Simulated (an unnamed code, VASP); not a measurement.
One calculation of PbSe, two programs

```
Pb Se
1.0
     0.00000    3.02039    3.02039
     3.02039    0.00000    3.02039
     3.02039    3.02039    0.00000
Pb Se
1 1
Direct
  0.00000 0.00000 0.00000
  0.50000 0.50000 0.50000
```

Alike in both runs: task single point; functional LDA; k mesh 10 × 10 × 10; occupations fermi-dirac, width 0.1 eV; non-collinear spin, spin-orbit coupling.

|  | VASP | unnamed code |
| --- | --- | --- |
| version | VASP 6.6.1 | unnamed code |
| potentials or method | VASP PAW LDA potentials, release 64 (Pb_d, Se), cutoff 520 eV | all-electron LAPW |

VASP gave:

| Item | Value |
| --- | --- |
| pressure (GPa) | -0.2 |

Problem. Which values does the unnamed code return?

Solution. Pressure (GPa): -0.4.

LDA's correlation is that of Perdew and Zunger in VASP and of Perdew and Wang (1992) in the unnamed code. The unnamed code ran all-electron here, and VASP with PAW potentials.

How long it took:

- unnamed code: 176 s of wall time on 1 thread of an Arm Neoverse V2, started by `dft run input.yaml --threads 1 --pin off --max-ram 3072MiB --backend cpu --events-out ev --progress --plain --runs-dir out`.

Each run was timed once on a host shared with other jobs, which can slow it. A time includes anything else that the run computed. The unnamed code was a development build.
